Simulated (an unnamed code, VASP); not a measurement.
## Two plane-wave programs on Mo

INCAR

```
SYSTEM = Mo
PREC = Accurate ; ENCUT = 400
EDIFF = 1E-6 ; ISMEAR = 0
SIGMA = 0.1 ; LREAL = .False.
LASPH = .True. ; NELM = 120
ALGO = Normal ; ISIF = 2
LWAVE = .False. ; LCHARG = .False.
LDIPOL = .True. ; IDIPOL = 3
DIPOL = 0.5 0.5 0.501 ; GGA = PE
NBANDS = 73 ; GGA_COMPAT = .False.
NELMDL = -8
```

KPOINTS

```
regular mesh
0
Gamma
  18 11 1
  0 0 0
```

POSCAR

```
Mo
1.0
    2.7210518200      0.0000000000      0.0000000000
    0.0000000000      4.4434590100      0.0000000000
    0.0000000000      0.0000000000     28.2617292424
Mo
9
Direct
    0.3333333300      0.5000000000      0.3184518514
    0.6666666700      0.0000000000      0.3638388910
    0.0000000000      0.5000000000      0.4092259307
    0.3333333300      0.0000000000      0.4546129603
    0.6597323858      0.5000000000      0.5007807788
   -0.0158058110      0.0000000000      0.5473461963
    0.3129046516      0.5000000000      0.5932165098
    0.6691321757      0.0000000000      0.6390208679
    0.0015930399      0.5000000000      0.6780239098
```

Input for the unnamed code:

```yaml
crystal:
  lattice:
    - [2.72105182, 0.0, 0.0]
    - [0.0, 4.44345901, 0.0]
    - [0.0, 0.0, 28.2617292424]
  atoms:
    - { symbol: Mo, position: [0.33333333, 0.5, 0.3184518514] }
    - { symbol: Mo, position: [0.66666667, 0.0, 0.363838891] }
    - { symbol: Mo, position: [0.0, 0.5, 0.4092259307] }
    - { symbol: Mo, position: [0.33333333, 0.0, 0.4546129603] }
    - { symbol: Mo, position: [0.6597323858, 0.5, 0.5007807788] }
    - { symbol: Mo, position: [-0.015805811, 0.0, 0.5473461963] }
    - { symbol: Mo, position: [0.3129046516, 0.5, 0.5932165098] }
    - { symbol: Mo, position: [0.6691321757, 0.0, 0.6390208679] }
    - { symbol: Mo, position: [0.0015930399, 0.5, 0.6780239098] }
basis:
  ecutwfc: 420.0
  fft_grid_basis: typed
kpoints:
  mp_grid: { grid: [18, 11, 1] }
hamiltonian:
  xc: pbe
scf:
  occupations: { method: gaussian, width: 0.1 }
output:
  forces: true
  eigenvalues: true
  band_densities:
    - { e_range: [-2.0, -1.0] }
    - { e_range: [-1.0, -0.5] }
    - { e_range: [-0.5, -0.25] }
    - { e_range: [-0.25, 0.0] }
    - { e_range: [0.0, 0.25] }
    - { e_range: [0.25, 0.5] }
    - { e_range: [0.5, 1.0] }
    - { e_range: [1.0, 1.5] }
  band_residual_tolerance: 1.0e-05
  write_potential: true
  elf: true
  write_density: true
  volumetric_format: npy
efield:
  axis: 3
  dipole_correction: true
  ramp_width: 0.04
checkpoint:
  read: start.run
  write: ck
  compress: false
  write_wavefunctions: false
  write_every: 100000
```

Alike in both runs: task single point; functional PBE; k mesh 18 × 11 × 1; occupations gaussian, width 0.1 eV; no spin polarisation.

|  | VASP | unnamed code |
| --- | --- | --- |
| version | VASP 6.6.1 | unnamed code |
| potentials or method | VASP PAW PBE potentials, release 64 (Mo_sv) | scalar-relativistic, plane waves, PAW |
| plane-wave cutoff (eV) | 400 | 420 |
| valence electrons in the cell | 126 | 126 |

```tsv
	VASP	unnamed code	unnamed code less VASP
gap on the k mesh at the Fermi level (eV)	none	none	-
rms of the force components (eV/Å)	0.361	0.363	+0.0021
```

Atom by atom the forces differ by 0.011 eV/Å (rms over components). A gap of «none» marks a metal or a gap that the smearing closes. The unnamed code's warnings: xc potential rough in thin density.

Run times:

- unnamed code: 187 s of wall time on 1 thread of an Intel Xeon 6975P-C (Granite Rapids), started by `dft run input.yaml --threads 1 --pin off --max-ram 2211MiB --backend cpu --events-out ev --progress --plain --runs-dir out`.

Each time is that of a single run on a shared host, so it is rough. A time includes anything else that the run computed. The unnamed code was a development build. These times show the scale of the cost.
